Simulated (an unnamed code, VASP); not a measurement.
CsH6 in VASP and in the unnamed code

```
CELL_PARAMETERS angstrom
5.58116 0.00568 -0.00494
-2.78577 4.84836 -0.09441
-0.00532 -0.13452 6.63347
ATOMIC_POSITIONS crystal
Cs 0.98927 0.00220 0.49463
H 0.49526 0.49491 0.05813
H 0.00633 0.50452 0.05833
H 0.50744 0.00596 0.05811
H 0.99952 0.50416 0.94376
H 0.50127 0.99310 0.94346
H 0.50090 0.49515 0.94357
```

Change from the starting cell: cell x1, atoms moved at random (sigma 0.05 Å) and cell strained at random (1.5 %), then relaxed without symmetry.

Alike in both runs: functional PBE; k mesh 6 × 6 × 4; occupations gaussian, width 0.1 eV; no spin polarisation.

The unnamed code relaxed the structure, and its values are those at the end. VASP's run is a single point on that final structure, the one shown.

```csv
,VASP,unnamed code
version,VASP 6.6.1,unnamed code
potentials or method,"VASP PAW PBE potentials, release 64 (Cs_sv, H)","scalar-relativistic, plane waves, PAW"
plane-wave cutoff (eV),520,420
valence electrons in the cell,15,15
```

VASP gave:

* gap on the k mesh at the Fermi level (eV): none
* pressure (GPa): -0.1
* rms of the force components (eV/Å): 0.006

Question: Estimate the unnamed code's values.

Answer: gap on the k mesh at the Fermi level (eV): none; pressure (GPa): 0.0; rms of the force components (eV/Å): 0.002.

A gap of «none» marks a metal or a gap that the smearing closes. With one functional, cell and mesh, what is left measures potentials, basis and numerics.

Neither program's run includes spin-orbit coupling.

Run times:

- unnamed code: 110 s of wall time on 1 thread of an Arm Neoverse V2, started by `dft run input.yaml --threads 1 --pin off --max-ram 2048MiB --backend cpu --events-out ev --progress --plain --runs-dir out`.

Each run was timed once on a host shared with other jobs, which can slow it. The unnamed code's time covers its whole relaxation, of 6 steps. The unnamed code was a development build.
